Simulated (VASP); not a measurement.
A run of VASP 6.6.1:

The input INCAR:

```
SYSTEM = AlN
PREC = Accurate
ENCUT = 520
EDIFF = 1E-6
ISMEAR = -1
SIGMA = 0.19
LREAL = Auto
LASPH = .TRUE.
NELM = 60
ALGO = Normal
ISIF = 2
LWAVE = .FALSE.
LCHARG = .FALSE.
GGA = PE
NBANDS = 46
```

KPOINTS

```
Automatic mesh
0
G
  4 4 4
  0 0 0
```

File POSCAR:

```
AlN
1.0
    0.0000000000      4.3697529710      4.3697529710
    4.3697529710      0.0000000000      4.3697529710
    4.3697529710      4.3697529710      0.0000000000
Al N
8 8
Direct
    0.0051822151     -0.0044027660      0.0016676000
    0.0290082759     -0.0706415219      0.5391924934
    0.0023302233      0.4942756523      0.0175466441
   -0.0341060470      0.4984084946      0.5096011181
    0.4683896352      0.0058454105     -0.0023694703
    0.5070244279      0.0112185976      0.4839837661
    0.4508064902      0.5120673903      0.0210396333
    0.5167602185      0.4691151911      0.4947848344
    0.3312675819      0.3913412294      0.3869036788
    0.3967465693      0.3673991438      0.8621177272
    0.4036141200      0.8467432884      0.3737101412
    0.3555831440      0.8519846602      0.9082226218
    0.8826924601      0.3570801394      0.3879704439
    0.8738218214      0.3708881282      0.8938829096
    0.8800004315      0.8744895937      0.3726436050
    0.8560117757      0.8651969631      0.8938965259
```

Potentials or basis: VASP PAW PBE potentials, release 64 (Al, N).

Launch:

```sh
$ cat potpaw_PBE.64/Al/POTCAR potpaw_PBE.64/N/POTCAR > POTCAR
$ mpirun -np 1 vasp_std > vasp.out
```

Hardware: 1 thread of AMD EPYC 7R13 (shared host).

Task: How long does it take, and how much memory?

Result: Run time: 17 min on 1 thread of AMD EPYC 7R13, on a shared host, peak memory 0.4 GiB. Counts: scf iterations 15, k points 36.
